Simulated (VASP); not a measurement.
# VSi11O24 (a cell with a defect) in VASP: single point with PBE

Aim: the single point of VSi11O24 (a cell with a defect) with PBE.

All numbers are computed with VASP 6.6.1; they aren't measurements. Logs are shortened: lines on timing, memory, paths and dates and some standing lists are left out, and cuts for length are marked.

## (1) The cell of the first run

The cell holds a defect, 36 atoms: a = 10.087 Å, b = 10.087 Å, c = 7.309 Å, α = 113.38°, β = 113.38°, γ = 115.15°.

## (2) Single point, PBE

INCAR reads:

```
ALGO = Normal
EDIFF = 1E-7
ENCUT = 520
GGA = PE
ISIF = 2
ISMEAR = -1
KPAR = 4
LASPH = T
LCHARG = F
LREAL = Auto
LWAVE = F
NBANDS = 124
NELECT = 200.0
NELM = 100
PREC = Accurate
SIGMA = 0.01
```

KPOINTS reads:

```
k-points
0
Gamma
  3 3 4
```

POSCAR reads:

```
VSi11O24
1.0
   -7.3737000000      4.2572076799      5.4091000000
    7.3737000000     -4.2572076799      5.4091000000
    2.4579000000      4.2572076799     -5.4091000000
V Si O
1 11 24
Direct
    0.1683757785      0.4392987257      0.2733301435
    0.6666606638      0.9362480887      0.2721173322
    0.6667863115      0.4343082598      0.7648745409
    0.1646866913      0.9324075384      0.7653082026
    0.5937225211      0.3324228562      0.2633638347
    0.1021766783      0.8269677913      0.2673442767
    0.0956649257      0.3314001994      0.7509164127
    0.6226619087      0.8484851277      0.7909619322
    0.2366326848      0.2254110440      0.4688962608
    0.7328610601      0.7329194464      0.4635499331
    0.7169313333      0.2262559006      0.9544961889
    0.2326451701      0.7333484858      0.9643084142
    0.6426321597      0.5094242771      0.2662029770
    0.1536878003      0.0068286413      0.2739624873
    0.1507299578      0.5122943526      0.7636155863
    0.6595011157      0.0179964116      0.7821464149
    0.4732593921      0.4070178706      0.6591984142
    0.9711738513      0.9043277541      0.6484178706
    0.9655058608      0.4102694307      0.1616450625
    0.4723182481      0.9061543466      0.1522298609
    0.7077815445      0.4157458704      0.5669444235
    0.2119870623      0.9102342302      0.5710463028
    0.2123481613      0.4197376908      0.0647561754
    0.7223868203      0.9235932128      0.0870686918
    0.1219600300      0.2524911878      0.2681862797
    0.6202374953      0.7632781290      0.2771621036
    0.6159262791      0.2545845788      0.7587619696
    0.1200151510      0.7611537820      0.7748149952
    0.6914689086      0.7553890450      0.6649534366
    0.1785240323      0.2450791799      0.6491188394
    0.1847659055      0.7437471453      0.1556991001
    0.6732731091      0.2459285287      0.1483276438
    0.3751243927      0.6693570766      0.5932781756
    0.8599297154      0.1594833707      0.5752726677
    0.8616234487      0.6512381098      0.0704645204
    0.3540338305      0.1551723135      0.0672585287
```

Potentials or basis: VASP PAW PBE potentials, release 64 (V_sv, Si, O).

Run with:

```
$ cat potpaw_PBE.64/V_sv/POTCAR potpaw_PBE.64/Si/POTCAR potpaw_PBE.64/O/POTCAR > POTCAR
$ mpirun -np 4 vasp_std > vasp.out
```

OUTCAR:

```text
EDIFF = 1E-7
   ENCUT = 520
   GGA = PE
   ISIF = 2
   ISMEAR = -1
   LASPH = T
   LREAL = Auto
   NELECT = 200.0
   NELM = 100
   PREC = Accurate

 ion  position               nearest neighbor table
   1  0.168  0.439  0.273-  33 1.71  19 1.71  23 1.71  25 1.72
   2  0.667  0.936  0.272-  20 1.62  26 1.62  34 1.63  24 1.64   7 3.02   8 3.05  10 3.05  12 3.05

   3  0.667  0.434  0.765-  35 1.62  21 1.62  17 1.63  27 1.64   9 3.02  11 3.04   5 3.04   6 3.06

   4  0.165  0.932  0.765-  18 1.62  36 1.62  28 1.63  22 1.63   5 3.04  10 3.05   6 3.05  12 3.05
[... 35 lines left out ...]
  35  0.862  0.651  0.070-   3 1.62   6 1.63
  36  0.354  0.155  0.067-   5 1.62   4 1.62

  LATTYP: Found a face centered orthorhombic cell.
 ALAT       =     9.8316000000
 B/A-ratio  =     1.1003498922
 C/A-ratio  =     1.7320508076

  Lattice vectors:

 A1 = (  -7.3737000000,   4.2572076799,  -5.4091000000)
 A2 = (  -4.9158000000,   8.5144153598,   0.0000000000)
 A3 = (   2.4579000000,   4.2572076799,  -5.4091000000)

Analysis of symmetry for initial positions (statically):
=====================================================================
 Subroutine PRICEL returns:
 Original cell was already a primitive cell.

 Routine SETGRP: Setting up the symmetry group for a
 face centered orthorhombic supercell.

 Subroutine GETGRP returns: Found  1 space group operations
 (whereof  1 operations were pure point group operations)
 out of a pool of  8 trial point group operations.

The static configuration has the point symmetry C_1 .

Analysis of symmetry for dynamics (positions and initial velocities):
=====================================================================
 Subroutine PRICEL returns:
 Original cell was already a primitive cell.

 Routine SETGRP: Setting up the symmetry group for a
 face centered orthorhombic supercell.

 Subroutine GETGRP returns: Found  1 space group operations
 (whereof  1 operations were pure point group operations)
 out of a pool of  8 trial point group operations.

The dynamic configuration has the point symmetry C_1 .

 Subroutine INISYM returns: Found  1 space group operations
 (whereof  1 operations are pure point group operations),
[... 179 lines left out ...]
   NELM   =    100;   NELMIN=  2; NELMDL= -5     # of ELM steps
   EDIFF  = 0.1E-06   stopping-criterion for ELM
   LREAL  =      T    real-space projection
   EDIFFG = 0.1E-05   stopping-criterion for IOM
   NSW    =      0    number of steps for IOM
   IBRION =     -1    ionic relax: 0-MD 1-quasi-New 2-CG
   NFREE  =      0    steps in history (QN), initial steepest desc. (CG)
   ISIF   =      2    stress and relaxation
   ISYM   =      2    0-nonsym 1-usesym 2-fastsym
   POTIM  = 0.5000    time-step for ionic-motion
   TEBEG  =    0.0;   TEEND  =   0.0 temperature during run
   PSTRESS=    0.0 pullay stress
   NELECT =     200.0000    total number of electrons
   NUPDOWN=      -1.0000    fix difference up-down
   EMIN   =  10.00;   EMAX   =-10.00  energy-range for DOS
   EFERMI =   0.00;   METHOD = LEGACY
   ISMEAR =    -1;   SIGMA  =   0.01  broadening in eV -4-tet -1-fermi 0-gaus
   EFERMI_NEDOS =   21; number of points for ismear=-14 and -15
   IALGO  =     38    algorithm
   IMIX   =      4    mixing-type and parameters
     AMIX     =   0.40;   BMIX     =  1.00
     AMIX_MAG =   1.60;   BMIX_MAG =  1.00
  volume/ion in A,a.u.               =      12.58        84.88
  Fermi-wavevector in a.u.,A,eV,Ry     =   1.246762  2.356038 21.149099  1.554415
  Thomas-Fermi vector in A             =   2.380925
   LORBIT       =      0    0 simple, 1 ext, 2 COOP (PROOUT), +10 PAW based schemes
   GGA     = PE    functional components
   LHFCALC =     F    Hartree Fock is set to
   AEXX    =    0.0000 exact exchange contribution
   IVDW    =     0    specifies the selected vdW correction
   LEPSILON=     F    determine dielectric tensor
   LRPA    =     F    only Hartree local field effects (RPA)
 non-spin polarized calculation
  energy-cutoff  :      520.00
  volume of cell :      452.80
 maximum number of plane-waves:     12217
 NGX is ok and might be reduce to    80

 number of electron     199.9999996 magnetization

 Free energy of the ion-electron system (eV)
  ---------------------------------------------------
  ext. energy  EPLUGINS =         0.00000000
  ---------------------------------------------------
  free energy    TOTEN  =      -289.64952903 eV

  energy without entropy =     -289.64952903  energy(sigma->0) =     -289.64952903

 E-fermi :   1.6236     XC(G=0):  -9.2827

 val. band max:        1.1941559669   @ k =   0.3333  -0.0000   0.0000
 cond. band min:       3.8143619858   @ k =  -0.3333   0.3333   0.0000
 fundamental gap:      2.6202060189
 Fermi energy:         1.6236001116

 k-point     1 :       0.0000    0.0000    0.0000
  band No.  band energies     occupation
      1     -63.5165      2.00000
      2     -37.4696      2.00000
      3     -37.4541      2.00000
      4     -37.4125      2.00000
      5     -18.1110      2.00000
      6     -17.6906      2.00000
[... 2174 lines left out ...]
    111      10.1073      0.00000
    112      10.1498      0.00000
 [bands above 112 left out]

------------------------ aborting loop because EDIFF is reached ----------------------------------------

  FORCE on cell =-STRESS in cart. coord.  units (eV):
  Direction    XX          YY          ZZ          XY          YZ          ZX
  --------------------------------------------------------------------------------------
  -------------------------------------------------------------------------------------
  Total       -0.7562751      0.8310635      0.9784545     -0.0222691      0.1441876      0.0787045
  in kB       -2.6760015      2.9406326      3.4621603     -0.0787970      0.5101931      0.2784876
  external PRESSURE =       1.2422638 kB  Pullay stress =       0.0000000 kB

 VOLUME and BASIS-vectors are now :
 -----------------------------------------------------------------------------
  energy-cutoff  :      520.00
  volume of cell :      452.80
      direct lattice vectors                 reciprocal lattice vectors
    -7.373700000  4.257207680  5.409100000     0.000000000  0.117447876  0.092436819
     7.373700000 -4.257207680  5.409100000     0.101712844  0.058723938  0.092436819
     2.457900000  4.257207680 -5.409100000     0.101712844  0.176171814  0.000000000

 POSITION                                       TOTAL-FORCE (eV/Angst)
 -----------------------------------------------------------------------------------
      2.66952      0.01025      1.80850        -0.006265      0.018669      0.020835
      2.65669      0.01077      7.19838         0.014055      0.006360     -0.007382
      0.16576      4.24594      1.81865         0.020317     -0.004558     -0.000300
      7.54199     -0.01027      1.79466         0.020453     -0.004065      0.001292
     -1.27942      2.23360      3.58505        -0.000709      0.011379     -0.000390
      6.00150     -1.94745      3.57974        -0.007436      0.007224      0.002023
[... 28 lines left out ...]
     -1.37812      1.19564      7.80207        -0.005646      0.006032     -0.003117
     -1.30103      1.13293      2.39054        -0.004050      0.006325     -0.001306
 -----------------------------------------------------------------------------------
    total drift:                               -0.006427      0.004266      0.001998

  FREE ENERGIE OF THE ION-ELECTRON SYSTEM (eV)
  ---------------------------------------------------
  free  energy   TOTEN  =      -289.6495290281 eV

  energy  without entropy=     -289.6495290281  energy(sigma->0) =     -289.64952903
```

OSZICAR:

```text
N       E                     dE             d eps       ncg     rms          rms(c)
DAV:   1     0.142506518371E+04    0.14251E+04   -0.10825E+05  5016   0.152E+03
DAV:   2    -0.216748037328E+03   -0.16418E+04   -0.16024E+04  5740   0.356E+02
DAV:   3    -0.331420830997E+03   -0.11467E+03   -0.11415E+03  5480   0.104E+02
DAV:   4    -0.333448061985E+03   -0.20272E+01   -0.20206E+01  5704   0.147E+01
[... 11 lines left out ...]
DAV:  16    -0.289649548403E+03   -0.29503E-04   -0.55590E-04  5624   0.102E-01    0.501E-02
DAV:  17    -0.289649533914E+03    0.14489E-04   -0.11744E-04  6176   0.635E-02    0.294E-02
DAV:  18    -0.289649529339E+03    0.45748E-05   -0.37737E-05  5472   0.220E-02    0.120E-02
DAV:  19    -0.289649529099E+03    0.24023E-06   -0.25469E-06  5448   0.514E-03    0.388E-03
DAV:  20    -0.289649529028E+03    0.70399E-07   -0.30241E-07  4472   0.216E-03
   1 F= -.28964953E+03 E0= -.28964953E+03  d E =0.000000E+00
```

Wall time 27 min (4 MPI ranks of AMD EPYC 7R43 (Zen 3), shared host); peak memory 1.1 GiB.

Results:

- Free energy: -289.6495 eV
- Largest force: 0.136 eV/Å

Forces on the atoms (eV/Å):
```
V   -0.006  0.019  0.021
Si   0.014  0.006 -0.007
Si   0.020 -0.005  0.000
Si   0.020 -0.004  0.001
Si  -0.001  0.011  0.000
Si  -0.007  0.007  0.002
Si  -0.001  0.040 -0.003
Si  -0.022  0.000 -0.012
Si   0.012 -0.029  0.003
Si   0.004 -0.022 -0.011
Si  -0.028 -0.009  0.006
Si  -0.026 -0.012 -0.002
O   -0.013  0.007 -0.005
O   -0.020  0.005 -0.011
O    0.017  0.004  0.012
O    0.005  0.003 -0.005
O   -0.002 -0.003  0.007
O   -0.004  0.002  0.002
O    0.085 -0.099 -0.038
O    0.002 -0.011 -0.003
O    0.002  0.000  0.000
O    0.004  0.005 -0.001
O   -0.031 -0.028  0.057
O    0.015  0.004 -0.008
O   -0.064  0.048 -0.071
O    0.008 -0.002  0.003
O    0.005 -0.004  0.012
O    0.004 -0.008  0.011
O   -0.017 -0.010  0.006
O   -0.008 -0.012  0.005
O   -0.003 -0.001  0.003
O    0.002  0.006 -0.002
O    0.050  0.084  0.047
O   -0.005 -0.006 -0.012
O   -0.006  0.006 -0.003
O   -0.004  0.006 -0.001
```

Levels at points of the mesh, in eV from the Fermi level:
| k point | band 97 | band 98 | band 99 | band 100 | band 101 | band 102 | band 103 | band 104 |
| --- | --- | --- | --- | --- | --- | --- | --- | --- |
| (0.00, 0.00, 0.00) | -0.77 | -0.68 | -0.56 | -0.46 | 2.19 | 2.32 | 3.46 | 3.64 |
| (0.00, 0.00, 0.50) | -0.72 | -0.54 | -0.50 | -0.43 | 2.24 | 2.26 | 3.43 | 3.58 |

Caveat: the cell carries a net charge on a neutralising background, which shifts energy and pressure; the cell is charged against a uniform background, so pressure and absolute levels hang on convention.
